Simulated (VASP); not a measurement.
# Si2Ge3 (P6/mmm) in VASP: relaxation of cell and atoms with PBE

Aim: the relaxation of cell and atoms of Si2Ge3 with PBE.

Program: VASP 6.6.1. These are calculated values, not measurements. Logs are shortened: lines on timing, memory, paths and dates and some standing lists are left out, and cuts for length are marked.

### 1 The cell of the first run

It takes space group P6/mmm (No. 191, hexagonal). Conventional cell: a = 5.482 Å, b = 5.482 Å, c = 4.716 Å, α = 90.00°, β = 90.00°, γ = 120.00°. Within 3.1 Å of Si (site symmetry 6/mmm) lie 2 Si at 2.36 Å and 6 Ge at 2.74 Å. Within 3.1 Å of Si (site symmetry 6/mmm) lie 2 Si at 2.36 Å. Ge (site symmetry mmm) has 6 Si at 2.74 to 3.62 Å and 4 Ge at 2.74 Å within 3.7 Å.

The cell was generated, and may not be a known phase.

### 2 Relaxation of cell and atoms, PBE

Input file INCAR:

```
ALGO = Normal
EDIFF = 1E-6
EDIFFG = -0.01
ENCUT = 600
GGA = PE
IBRION = 2
ISIF = 3
ISMEAR = 0
LASPH = True
LCHARG = False
LREAL = False
LWAVE = False
NELM = 60
NSW = 100
PREC = Accurate
SIGMA = 0.1
```

Input file KPOINTS:

```
k-points
0
Gamma
  12 12 8
```

Input file POSCAR:

```
Si2Ge3
1.0
    5.4815746914      0.0000000000      0.0000000000
   -2.7407873457      4.7471829355      0.0000000000
    0.0000000000      0.0000000000      4.7164605970
Si Ge
2 3
Direct
    0.0000000000      0.0000000000      0.0000000000
    0.0000000000      0.0000000000      0.5000000000
    0.5000000000      0.0000000000      0.0000000000
    0.0000000000      0.5000000000      0.0000000000
    0.5000000000      0.5000000000      0.0000000000
```

Potentials or basis: VASP PAW PBE potentials, release 64 (Si, Ge_d).

Run with:

```sh
$ cat potpaw_PBE.64/Si/POTCAR potpaw_PBE.64/Ge_d/POTCAR > POTCAR
$ mpirun -np 1 vasp_std > vasp.out
```

OUTCAR:

```text
EDIFF = 1E-6
   EDIFFG = -0.01
   ENCUT = 600
   GGA = PE
   IBRION = 2
   ISIF = 3
   ISMEAR = 0
   LASPH = True
   LREAL = False
   NELM = 60
   NSW = 100
   PREC = Accurate

 ion  position               nearest neighbor table
   1  0.000  0.000  0.000-   2 2.36   2 2.36   3 2.74   3 2.74   4 2.74   4 2.74   5 2.74   5 2.74

   2  0.000  0.000  0.500-   1 2.36   1 2.36
   3  0.500  0.000  0.000-   1 2.74   1 2.74   5 2.74   5 2.74   4 2.74   4 2.74
   4  0.000  0.500  0.000-   5 2.74   5 2.74   1 2.74   1 2.74   3 2.74   3 2.74
   5  0.500  0.500  0.000-   4 2.74   4 2.74   1 2.74   3 2.74   3 2.74   1 2.74

  LATTYP: Found a hexagonal cell.
 ALAT       =     5.4815746914
 C/A-ratio  =     0.8604207481

  Lattice vectors:

 A1 = (   5.4815746914,   0.0000000000,   0.0000000000)
 A2 = (  -2.7407873457,   4.7471829355,   0.0000000000)
 A3 = (   0.0000000000,   0.0000000000,   4.7164605970)

Analysis of symmetry for initial positions (statically):
=====================================================================
 Subroutine PRICEL returns:
 Original cell was already a primitive cell.

 Routine SETGRP: Setting up the symmetry group for a
 hexagonal supercell.

 Subroutine GETGRP returns: Found 24 space group operations
 (whereof 24 operations were pure point group operations)
 out of a pool of 24 trial point group operations.

The static configuration has the point symmetry D_6h.

Analysis of symmetry for dynamics (positions and initial velocities):
=====================================================================
 Subroutine PRICEL returns:
 Original cell was already a primitive cell.

 Routine SETGRP: Setting up the symmetry group for a
 hexagonal supercell.

 Subroutine GETGRP returns: Found 24 space group operations
 (whereof 24 operations were pure point group operations)
 out of a pool of 24 trial point group operations.

The dynamic configuration has the point symmetry D_6h.

 Subroutine INISYM returns: Found 24 space group operations
 (whereof 24 operations are pure point group operations),
 and found     1 'primitive' translations

----------------------------------------------------------------------------------------

                                     Primitive cell

  volume of cell :     122.7319

  direct lattice vectors                    reciprocal lattice vectors
[... 99 lines left out ...]
   ISIF   =      3    stress and relaxation
   ISYM   =      2    0-nonsym 1-usesym 2-fastsym
   POTIM  = 0.5000    time-step for ionic-motion
   TEBEG  =    0.0;   TEEND  =   0.0 temperature during run
   PSTRESS=    0.0 pullay stress
   NELECT =      50.0000    total number of electrons
   NUPDOWN=      -1.0000    fix difference up-down
   EMIN   =  10.00;   EMAX   =-10.00  energy-range for DOS
   EFERMI =   0.00;   METHOD = LEGACY
   ISMEAR =     0;   SIGMA  =   0.10  broadening in eV -4-tet -1-fermi 0-gaus
   EFERMI_NEDOS =   21; number of points for ismear=-14 and -15
   IALGO  =     38    algorithm
   IMIX   =      4    mixing-type and parameters
     AMIX     =   0.40;   BMIX     =  1.00
     AMIX_MAG =   1.60;   BMIX_MAG =  1.00
  volume/ion in A,a.u.               =      24.55       165.65
  Fermi-wavevector in a.u.,A,eV,Ry     =   1.213610  2.293390 20.039316  1.472848
  Thomas-Fermi vector in A             =   2.349056
   LORBIT       =      0    0 simple, 1 ext, 2 COOP (PROOUT), +10 PAW based schemes
   GGA     = PE    functional components
   LHFCALC =     F    Hartree Fock is set to
   AEXX    =    0.0000 exact exchange contribution
   IVDW    =     0    specifies the selected vdW correction
   LEPSILON=     F    determine dielectric tensor
   LRPA    =     F    only Hartree local field effects (RPA)
 conjugate gradient relaxation of ions
 non-spin polarized calculation
 Gauss-broadening in eV      SIGMA  =   0.10
  energy-cutoff  :      600.00
  volume of cell :      122.73
 maximum number of plane-waves:      4128
 NGX is ok and might be reduce to    48

--------------------------------------- Ionic step        1  -------------------------------------------

 number of electron      50.0000001 magnetization

 Free energy of the ion-electron system (eV)
  ---------------------------------------------------
  ext. energy  EPLUGINS =         0.00000000
  ---------------------------------------------------
  free energy    TOTEN  =       -20.36208066 eV

  energy without entropy =      -20.35029771  energy(sigma->0) =      -20.35618918

------------------------ aborting loop because EDIFF is reached ----------------------------------------

  FORCE on cell =-STRESS in cart. coord.  units (eV):
  Direction    XX          YY          ZZ          XY          YZ          ZX
  --------------------------------------------------------------------------------------
  -------------------------------------------------------------------------------------
  Total        0.1977849      0.1977849     -0.6283213      0.0000000     -0.0000000      0.0000000
  in kB        2.5819409      2.5819409     -8.2022855      0.0000000     -0.0000000      0.0000000
  external PRESSURE =      -1.0128012 kB  Pullay stress =       0.0000000 kB
[... 260 lines left out ...]
--------------------------------------- Ionic step        8  -------------------------------------------

 number of electron      50.0000007 magnetization

 Free energy of the ion-electron system (eV)
  ---------------------------------------------------
  ext. energy  EPLUGINS =         0.00000000
  ---------------------------------------------------
  free energy    TOTEN  =       -20.36526775 eV

  energy without entropy =      -20.35208668  energy(sigma->0) =      -20.35867722

 E-fermi :   4.2243     XC(G=0):  -9.3002

 val. band max:        4.2179333325   @ k =   0.1667   0.1667   0.2500
 cond. band min:       4.2261235369   @ k =   0.2500   0.1667   0.1250
 fundamental gap:      0.0081902044
 Fermi energy:         4.2243170912

 k-point     1 :       0.0000    0.0000    0.0000
  band No.  band energies     occupation
      1     -20.6206      2.00000
      2     -20.5914      2.00000
      3     -20.5914      2.00000
      4     -20.5501      2.00000
      5     -20.5364      2.00000
      6     -20.5171      2.00000
[... 781 lines left out ...]
     29       6.1386      0.00000
     30       6.8825      0.00000

 [... further k-points ...]

------------------------ aborting loop because EDIFF is reached ----------------------------------------

  FORCE on cell =-STRESS in cart. coord.  units (eV):
  Direction    XX          YY          ZZ          XY          YZ          ZX
  --------------------------------------------------------------------------------------
  -------------------------------------------------------------------------------------
  Total        0.0475083      0.0475083      0.0467463      0.0000000     -0.0000000      0.0000000
  in kB        0.6234912      0.6234912      0.6134913      0.0000000     -0.0000000      0.0000000
  external PRESSURE =       0.6201579 kB  Pullay stress =       0.0000000 kB
[... 20 lines left out ...]
  FREE ENERGIE OF THE ION-ELECTRON SYSTEM (eV)
  ---------------------------------------------------
  free  energy   TOTEN  =       -20.3652677483 eV

  energy  without entropy=      -20.3520866834  energy(sigma->0) =      -20.35867722

 reached required accuracy - stopping structural energy minimisation
```

OSZICAR:

```text
N       E                     dE             d eps       ncg     rms          rms(c)
DAV:   1     0.460360012887E+03    0.46036E+03   -0.26672E+04  6494   0.390E+03
DAV:   2     0.582262952841E+02   -0.40213E+03   -0.39209E+03  5708   0.876E+02
DAV:   3    -0.165253649914E+02   -0.74752E+02   -0.73180E+02  6722   0.211E+02
DAV:   4    -0.206706002873E+02   -0.41452E+01   -0.41184E+01  6600   0.556E+01
[... 64 lines left out ...]
DAV:   2    -0.203653958382E+02    0.35928E-03   -0.56162E-04  7228   0.374E-01    0.657E-02
DAV:   3    -0.203652786527E+02    0.11719E-03   -0.22147E-04  7784   0.198E-01    0.136E-02
DAV:   4    -0.203652716293E+02    0.70234E-05   -0.73314E-06  6204   0.336E-02    0.821E-03
DAV:   5    -0.203652678935E+02    0.37358E-05   -0.41154E-06  4670   0.320E-02    0.194E-03
DAV:   6    -0.203652677483E+02    0.14517E-06   -0.50438E-07  3030   0.624E-03
   8 F= -.20365268E+02 E0= -.20358677E+02  d E =-.494555E-04
```

Run time: 30 min. Hardware: 1 thread of Intel Xeon 6975P-C, shared host; peak memory 0.55 GiB.

Results:

```
Free energy                           : -20.3653 eV
Relaxed volume                        : 24.42 Å³/atom
Relaxed cell                          : a = 5.492 Å, b = 5.492 Å, c = 4.673 Å, α = 90.00°, β = 90.00°, γ = 120.00°
Space group after relaxing (to 0.1 Å) : P6/mmm (No. 191)
Energy gained by relaxing             : 0.6 meV/atom
Ionic steps                           : 8
Pressure after relaxing               : 0.1 GPa
Band gap on the k mesh                : zero (bands 25 and 26 overlap by 1.91 eV)
```

The path:
```csv
step,energy change (eV),largest force (eV/Å),pressure (GPa),volume (Å³)
1,0.0000,0.0000,-0.10,122.73
2,-0.0029,0.0000,-0.07,122.45
3,-0.0031,0.0000,-0.10,122.35
4,-0.0031,0.0000,-0.07,122.34
5,-0.0032,0.0000,-0.09,122.12
6,-0.0027,0.0000,0.25,121.48
7,-0.0032,0.0000,0.27,121.96
8,-0.0032,0.0000,0.06,122.08
```

Final structure:
```xyz
5
Lattice="5.4924 0.0000 0.0000 -2.7462 4.7565 0.0000 0.0000 0.0000 4.6730" Properties=species:S:1:pos:R:3 pbc="T T T"
Si    0.0000    0.0000    0.0000
Si    0.0000    0.0000    2.3365
Ge    2.7462    0.0000    0.0000
Ge   -1.3731    2.3783    0.0000
Ge    1.3731    2.3783    0.0000
```
